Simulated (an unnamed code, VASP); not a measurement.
## Zn2SnO3: VASP beside the unnamed code

```
Zn Sn O
1.0
     5.21413   -2.82862    0.00000
     5.21413    2.82862    0.00000
     0.00000    0.00000    5.78326
Zn Sn O
4 2 6
Direct
  0.49507 0.84777 0.99912
  0.15223 0.50493 0.99912
  0.84777 0.49507 0.49912
  0.50493 0.15223 0.49912
  0.21971 0.78029 0.52115
  0.78029 0.21971 0.02115
  0.54070 0.83226 0.34456
  0.16774 0.45930 0.34456
  0.84893 0.15107 0.46448
  0.83226 0.54070 0.84456
  0.45930 0.16774 0.84456
  0.15107 0.84893 0.96448
```

Alike in both runs: functional PBE; k mesh 3 × 3 × 3; occupations gaussian, width 0.15 eV; no spin polarisation.

The unnamed code relaxed the structure, and its values are those at the end. VASP's run is a single point on that final structure, the one shown.

|  | VASP | unnamed code |
| --- | --- | --- |
| version | VASP 6.6.1 | unnamed code |
| potentials or method | VASP PAW PBE potentials, release 64 (Zn, Sn_d, O) | scalar-relativistic, plane waves, PAW |
| plane-wave cutoff (eV) | 520 | 420 |
| valence electrons in the cell | 112 | 112 |

```csv
,VASP,unnamed code,unnamed code less VASP
gap on the k mesh at the Fermi level (eV),1.68,1.68,+0.006
least direct gap on the mesh (eV),1.81,1.81,+0.006
pressure (GPa),0.3,-0.2,-0.46
rms of the force components (eV/Å),0.032,0.032,+0.0001
```

With one functional, cell and mesh, what is left measures potentials, basis and numerics.

The k mesh is coarse, so the values compare programs but aren't converged.

Run times:

- unnamed code: 141 s of wall time on 1 thread of an Intel Xeon at 2.7 GHz, started by `dft run input.yaml --threads 1 --pin off --max-ram 2560MiB --backend cpu --events-out ev --progress --plain --runs-dir out`.

Each run was timed once on a host shared with other jobs, which can slow it. The unnamed code's time covers its whole relaxation, of 12 steps. The unnamed code was a development build. These times show the scale of the cost.
